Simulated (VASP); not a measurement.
# Mg2Sb: single point with PBE

The system is Mg2Sb.

```
Mg Sb
1.0
     1.72843    0.99791    7.15792
    -1.72843    0.99791    7.15792
     0.00000   -1.99582    7.15792
Mg Sb
2 1
Direct
  0.22306 0.22306 0.22306
  0.77694 0.77694 0.77694
  0.00000 0.00000 0.00000
```

| Quantity | Value |
| --- | --- |
| Program | VASP 6.6.1 |
| Task | single point |
| Functional | PBE |
| Potentials or basis | VASP PAW PBE potentials, release 64 (Mg, Sb) |
| Cutoff | 520 eV |
| k mesh | 15 × 15 × 15 |
| Occupations | gaussian, width 0.1 eV |
| Spin | no spin polarisation |
| Dipole correction | no |
| Further INCAR settings | ALGO = Fast; EDIFF = 1e-07; NBANDS = 12 |

```
Pressure               : -0.1 GPa
Largest force          : 0.007 eV/Å
Band gap on the k mesh : zero (an odd number of electrons rules out a gap without spin polarisation)
```

Forces in eV/Å, atoms in the order of the input:
```
Mg   0.000  0.000 -0.007
Mg   0.000  0.000  0.007
Sb   0.000  0.000  0.000
```

Levels at points of the mesh, in eV from the Fermi level:
```
           k point  band 1  band 2  band 3  band 4  band 5  band 6  band 7  band 8  band 9
(0.00, 0.00, 0.00)  -11.45   -5.52   -5.21    2.61    3.39    3.60    3.60    8.11    8.31
```

It took 14 min on 1 thread of Intel(R) Xeon(R) Platinum 8488C (Sapphire Rapids), on a shared host, peak memory 0.67 GiB.

Caveat: spin-orbit coupling is left out, which moves the levels of the heavy elements.
